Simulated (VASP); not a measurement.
# Nb (Im-3m) in VASP: further runs

Nb is run at these levels: PBE; tasks: single point.

All numbers are computed with VASP 6.6.1; they aren't measurements. Logs are shortened: lines on timing, memory, paths and dates and some standing lists are left out, and cuts for length are marked.

**1. The cell of the first run**

Symmetry: Im-3m, No. 229, cubic system. Conventional cell: a = 3.311 Å, b = 3.311 Å, c = 3.311 Å, α = 90.00°, β = 90.00°, γ = 90.00°. Within 3.8 Å of Nb (site symmetry m-3m) lie 14 Nb at 2.87 to 3.31 Å.

**2. Single point, PBE, non-collinear spin, zero start, spin-orbit coupling**

INCAR reads:

```
PREC = Accurate
ENCUT = 500
EDIFF = 1E-6
ISMEAR = 0
SIGMA = 0.1
LREAL = False
LASPH = True
NELM = 200
ALGO = Normal
ISIF = 2
LWAVE = False
LCHARG = True
LNONCOLLINEAR = True
MAGMOM = 0 0 0
LORBIT = 11
LSORBIT = True
GGA_COMPAT = False
LORBMOM = True
LMAXMIX = 4
GGA = PE
LVHAR = True
NBANDS = 24
```

KPOINTS reads:

```
regular mesh
0
Gamma
  18 18 18
```

POSCAR reads:

```
Nb
1.0
   -1.6556536874      1.6556536874      1.6556536874
    1.6556536874     -1.6556536874      1.6556536874
    1.6556536874      1.6556536874     -1.6556536874
Nb
1
Direct
    0.0000000000      0.0000000000      0.0000000000
```

Potentials or basis: VASP PAW PBE potentials, release 64 (Nb_sv).

The run is started by

```
$ cat potpaw_PBE.64/Nb_sv/POTCAR > POTCAR
$ mpirun -np 1 vasp_ncl > vasp.out
```

OUTCAR:

```text
PREC = Accurate
   ENCUT = 500
   EDIFF = 1E-6
   ISMEAR = 0
   LREAL = False
   LASPH = True
   NELM = 200
   ISIF = 2
   LNONCOLLINEAR = True
   LORBIT = 11
   LSORBIT = True
   GGA = PE

 ion  position               nearest neighbor table
   1  0.000  0.000  0.000-

  LATTYP: Found a body centered cubic cell.
 ALAT       =     3.3113073748

  Lattice vectors:

 A1 = (  -1.6556536874,   1.6556536874,   1.6556536874)
 A2 = (   1.6556536874,  -1.6556536874,   1.6556536874)
 A3 = (   1.6556536874,   1.6556536874,  -1.6556536874)

Analysis of symmetry for initial positions (statically):
=====================================================================
 Subroutine PRICEL returns:
 Original cell was already a primitive cell.

 Routine SETGRP: Setting up the symmetry group for a
 body centered cubic supercell.

 Subroutine GETGRP returns: Found 48 space group operations
 (whereof 48 operations were pure point group operations)
 out of a pool of 48 trial point group operations.

The static configuration has the point symmetry O_h .

Analysis of symmetry for dynamics (positions and initial velocities):
=====================================================================
 Subroutine PRICEL returns:
 Original cell was already a primitive cell.

 Routine SETGRP: Setting up the symmetry group for a
 body centered cubic supercell.

 Subroutine GETGRP returns: Found 48 space group operations
 (whereof 48 operations were pure point group operations)
 out of a pool of 48 trial point group operations.

The dynamic configuration has the point symmetry O_h .

Analysis of structural, dynamic, and magnetic symmetry:
=====================================================================
 Subroutine PRICEL returns:
 Original cell was already a primitive cell.

 Routine SETGRP: Setting up the symmetry group for a
 body centered cubic supercell.

 Subroutine GETGRP returns: Found 48 space group operations
 (whereof 48 operations were pure point group operations)
 out of a pool of 48 trial point group operations.

The overall configuration has the point symmetry O_h .

 Subroutine INISYM returns: Found 48 space group operations
 (whereof 48 operations are pure point group operations),
 and found     1 'primitive' translations

----------------------------------------------------------------------------------------

                                     Primitive cell

  volume of cell :      18.1538

  direct lattice vectors                    reciprocal lattice vectors
    -1.655653687  1.655653687  1.655653687     0.000000000  0.301995522  0.301995522
     1.655653687 -1.655653687  1.655653687     0.301995522  0.000000000  0.301995522
     1.655653687  1.655653687 -1.655653687     0.301995522  0.301995522  0.000000000

  length of vectors
     2.867676306  2.867676306  2.867676306     0.427086163  0.427086163  0.427086163

  position of ions in fractional coordinates (direct lattice)
     0.000000000  0.000000000  0.000000000

  ion indices of the primitive-cell ions
   primitive index   ion index
                 1           1

----------------------------------------------------------------------------------------

 KPOINTS: regular mesh

Automatic generation of k-mesh.
 Grid dimensions read from file:
 generate k-points for:   18   18   18

 Generating k-lattice:

  Cartesian coordinates                     Fractional coordinates (reciprocal lattice)
     0.000000000  0.016777529  0.016777529     0.055555556  0.000000000  0.000000000
     0.016777529  0.000000000  0.016777529     0.000000000  0.055555556  0.000000000
     0.016777529  0.016777529  0.000000000     0.000000000  0.000000000  0.055555556

  Length of vectors
     0.023727009  0.023727009  0.023727009

[... 42 lines left out ...]
   NGXF,Y,Z  is equivalent  to a cutoff of  27.83, 27.83, 27.83 a.u.
 SYSTEM =  unknown system
   PREC   = accura    normal or accurate (medium, high low for compatibility)
   ISTART =      0    job   : 0-new  1-cont  2-samecut
   ICHARG =      2    charge: 1-file 2-atom 10-const
   ISPIN  =      1    spin polarized calculation?
   LNONCOLLINEAR =      T non collinear calculations
   LSORBIT =      T    spin-orbit coupling
   LASPH  =      T    aspherical Exc in radial PAW
   ENCUT  =  500.0 eV  36.75 Ry    6.06 a.u.   5.23  5.23  5.23*2*pi/ulx,y,z
   NELM   =    200;   NELMIN=  2; NELMDL= -5     # of ELM steps
   EDIFF  = 0.1E-05   stopping-criterion for ELM
   LREAL  =      F    real-space projection
   EDIFFG = 0.1E-04   stopping-criterion for IOM
   NSW    =      0    number of steps for IOM
   IBRION =     -1    ionic relax: 0-MD 1-quasi-New 2-CG
   NFREE  =      0    steps in history (QN), initial steepest desc. (CG)
   ISIF   =      2    stress and relaxation
   ISYM   =      2    0-nonsym 1-usesym 2-fastsym
   POTIM  = 0.5000    time-step for ionic-motion
   TEBEG  =    0.0;   TEEND  =   0.0 temperature during run
   PSTRESS=    0.0 pullay stress
   NELECT =      13.0000    total number of electrons
   NUPDOWN=      -1.0000    fix difference up-down
   EMIN   =  10.00;   EMAX   =-10.00  energy-range for DOS
   EFERMI =   0.00;   METHOD = LEGACY
   ISMEAR =     0;   SIGMA  =   0.10  broadening in eV -4-tet -1-fermi 0-gaus
   EFERMI_NEDOS =   21; number of points for ismear=-14 and -15
   IALGO  =     38    algorithm
   IMIX   =      4    mixing-type and parameters
     AMIX     =   0.40;   BMIX     =  1.00
     AMIX_MAG =   1.60;   BMIX_MAG =  1.00
  volume/ion in A,a.u.               =      18.15       122.51
  Fermi-wavevector in a.u.,A,eV,Ry     =   1.464648  2.767782 29.187114  2.145192
  Thomas-Fermi vector in A             =   2.580599
   LORBIT       =     11    0 simple, 1 ext, 2 COOP (PROOUT), +10 PAW based schemes
   GGA     = PE    functional components
   LHFCALC =     F    Hartree Fock is set to
   AEXX    =    0.0000 exact exchange contribution
   IVDW    =     0    specifies the selected vdW correction
   LEPSILON=     F    determine dielectric tensor
   LRPA    =     F    only Hartree local field effects (RPA)
 Gauss-broadening in eV      SIGMA  =   0.10
  energy-cutoff  :      500.00
  volume of cell :       18.15
 maximum number of plane-waves:       946
 NGX is ok and might be reduce to    24

 number of electron      13.0000000 magnetization       0.0000000      0.0000000      0.0000000

 number of electron      13.0000000 magnetization       0.0000000     -0.0000000     -0.0000000

 number of electron      13.0000000 magnetization      -0.0000000      0.0000000      0.0000000

 Free energy of the ion-electron system (eV)
  ---------------------------------------------------
  ext. energy  EPLUGINS =         0.00000000
  ---------------------------------------------------
  free energy    TOTEN  =       -10.30744139 eV

  energy without entropy =      -10.29903338  energy(sigma->0) =      -10.30323738

 E-fermi :  11.0485     XC(G=0): -12.4600

 val. band max:       11.0457244076   @ k =   0.0556   0.0556   0.0556
 cond. band min:      11.0552209606   @ k =   0.2778   0.0556   0.0000
 fundamental gap:      0.0094965530
 Fermi energy:        11.0484524727

 k-point     1 :       0.0000    0.0000    0.0000
  band No.  band energies     occupation
      1     -43.3110      1.00000
      2     -43.3110      1.00000
      3     -20.0626      1.00000
      4     -20.0626      1.00000
      5     -17.9238      1.00000
      6     -17.9238      1.00000
[... 637 lines left out ...]
     23      23.5880      0.00000
     24      23.5880      0.00000

 [... further k-points ...]
[... 5 lines left out ...]
  --------------------------------------------------------------------------------------
  -------------------------------------------------------------------------------------
  Total       -0.0463658     -0.0463658     -0.0463658      0.0000000     -0.0000000     -0.0000000
  in kB       -4.0920381     -4.0920381     -4.0920381      0.0000000     -0.0000000     -0.0000000
  external PRESSURE =      -4.0920381 kB  Pullay stress =       0.0000000 kB

 VOLUME and BASIS-vectors are now :
 -----------------------------------------------------------------------------
  energy-cutoff  :      500.00
  volume of cell :       18.15
      direct lattice vectors                 reciprocal lattice vectors
    -1.655653687  1.655653687  1.655653687     0.000000000  0.301995522  0.301995522
     1.655653687 -1.655653687  1.655653687     0.301995522  0.000000000  0.301995522
     1.655653687  1.655653687 -1.655653687     0.301995522  0.301995522  0.000000000

 POSITION                                       TOTAL-FORCE (eV/Angst)
 -----------------------------------------------------------------------------------
      0.00000      0.00000      0.00000        -0.000000      0.000000      0.000000
 -----------------------------------------------------------------------------------
    total drift:                               -0.000000      0.000000     -0.000000

  FREE ENERGIE OF THE ION-ELECTRON SYSTEM (eV)
  ---------------------------------------------------
  free  energy   TOTEN  =       -10.3074413872 eV

  energy  without entropy=      -10.2990333788  energy(sigma->0) =      -10.30323738

 orbital moment (x)

 # of ion     p       d       tot
 ----------------------------------------
  1         0.000   0.000   0.000
 ----------------------------------------
            0.000   0.000   0.000

 orbital moment (y)

 # of ion     p       d       tot
 ----------------------------------------
  1         0.000  -0.000  -0.000
 ----------------------------------------
            0.000  -0.000  -0.000

 orbital moment (z)

 # of ion     p       d       tot
 ----------------------------------------
  1         0.000   0.000   0.000
 ----------------------------------------
            0.000   0.000   0.000

 Spin-Orbit-Coupling matrix elements

 Ion:    1  E_soc:     -0.1754055
 l=   1
     0.0000000    -0.0268603    -0.0268603
    -0.0268603     0.0000000    -0.0268603
    -0.0268603    -0.0268603     0.0000000
 l=   2
     0.0000000    -0.0006216     0.0000000    -0.0006216    -0.0017524
    -0.0006216     0.0000000    -0.0013143    -0.0006216    -0.0004381
     0.0000000    -0.0013143     0.0000000    -0.0013143     0.0000000
    -0.0006216    -0.0006216    -0.0013143     0.0000000    -0.0004381
    -0.0017524    -0.0004381     0.0000000    -0.0004381     0.0000000
 l=   3
     0.0000000     0.0000000     0.0000000     0.0000000     0.0000000     0.0000000     0.0000000
     0.0000000     0.0000000     0.0000000     0.0000000     0.0000000     0.0000000     0.0000000
     0.0000000     0.0000000     0.0000000     0.0000000     0.0000000     0.0000000     0.0000000
     0.0000000     0.0000000     0.0000000     0.0000000     0.0000000     0.0000000     0.0000000
     0.0000000     0.0000000     0.0000000     0.0000000     0.0000000     0.0000000     0.0000000
     0.0000000     0.0000000     0.0000000     0.0000000     0.0000000     0.0000000     0.0000000
     0.0000000     0.0000000     0.0000000     0.0000000     0.0000000     0.0000000     0.0000000

 total charge

# of ion       s       p       d       tot
------------------------------------------
    1        2.220   5.998   2.496  10.714

 magnetization (x)

# of ion       s       p       d       tot
------------------------------------------
    1       -0.000  -0.000   0.000  -0.000

 magnetization (y)

# of ion       s       p       d       tot
------------------------------------------
    1        0.000   0.000   0.000   0.000

 magnetization (z)

# of ion       s       p       d       tot
------------------------------------------
    1        0.000   0.000   0.000   0.000
```

It took 6 min on 1 thread of Oxide Virtual Turin-like, shared host; peak memory 0.24 GiB.

Results:

```
Free energy                                           : -10.3074 eV
Pressure                                              : -0.4 GPa
Net moment                                            : 0.00 μB per cell
Valence electrons inside the program's atomic spheres : Nb 10.71
```

Moments on the atoms (μB; x, y, z):
```
Nb  0.00 0.00 0.00
```

**3. Single point, PBE, non-collinear spin, zero start, spin-orbit coupling**

INCAR reads:

```
SYSTEM = Nb
ALGO = Normal ; EDIFF = 1E-6
ENCUT = 500 ; GGA = PE
GGA_COMPAT = .FALSE. ; ISIF = 2
ISMEAR = 0 ; LASPH = .TRUE.
LCHARG = .TRUE. ; LMAXMIX = 4
LNONCOLLINEAR = .TRUE. ; LORBIT = 11
LORBMOM = .TRUE. ; LREAL = .FALSE.
LSORBIT = .TRUE. ; LVHAR = .TRUE.
LWAVE = .FALSE. ; MAGMOM = 0 0 0
NBANDS = 24 ; NELM = 200
PREC = Accurate ; SIGMA = 0.1
```

KPOINTS reads:

```
k-points
0
G
  18 18 18
  0 0 0
```

POSCAR is that of step 2.

Potentials or basis: VASP PAW PBE potentials, release 64 (Nb_sv).

The run is started by

```
$ cat potpaw_PBE.64/Nb_sv/POTCAR > POTCAR
$ mpirun -np 1 vasp_ncl > vasp.out
```

It took 5.2 min on 1 thread of Oxide Virtual Turin-like, shared host; peak memory 0.24 GiB.

Results (log left out):

| Property | Result |
| --- | --- |
| Free energy | -10.3074 eV |
| Pressure | -0.4 GPa |
| Net moment | 0.00 μB per cell |
| Valence electrons inside the program's atomic spheres | Nb 10.71 |

Moments on the atoms (μB; x, y, z):
```
Nb  0.00 0.00 0.00
```

**4. Single point, PBE, non-collinear spin, zero start, spin-orbit coupling (18.70 Å³/atom)**

This run uses another cell than the first one, of 18.70 Å³/atom.

INCAR reads:

```
SYSTEM = Nb
PREC = Accurate
ENCUT = 500
EDIFF = 1E-6
ISMEAR = 0
SIGMA = 0.1
LREAL = .False.
LASPH = .True.
NELM = 200
ALGO = Normal
ISIF = 2
LWAVE = .False.
LCHARG = .False.
MAGMOM = 0 0 0
LORBIT = 11
LSORBIT = .True.
GGA_COMPAT = .False.
LORBMOM = .True.
LMAXMIX = 4
GGA = PE
NBANDS = 24
```

KPOINTS reads:

```
regular mesh
0
Gamma
  18 18 18
  0 0 0
```

POSCAR reads:

```
Nb
1.0
   -1.6720473643      1.6720473643      1.6720473643
    1.6720473643     -1.6720473643      1.6720473643
    1.6720473643      1.6720473643     -1.6720473643
Nb
1
Direct
    0.0000000000      0.0000000000      0.0000000000
```

The run is started by

```
$ cat potpaw_PBE.64/Nb_sv/POTCAR > POTCAR
$ mpirun -np 1 vasp_ncl > vasp.out
```

It took 5 min on 1 thread of Oxide Virtual Turin-like, shared host; peak memory 0.24 GiB.

It converged, with:

| Property | Result |
| --- | --- |
| Free energy | -10.2985 eV |
| Pressure | -5.1 GPa |
| Net moment | 0.00 μB per cell |
| Valence electrons inside the program's atomic spheres | Nb 10.67 |

Moments on the atoms (μB; x, y, z):
```
Nb  0.00 0.00 0.00
```

Caveat: the cell stands under tension.
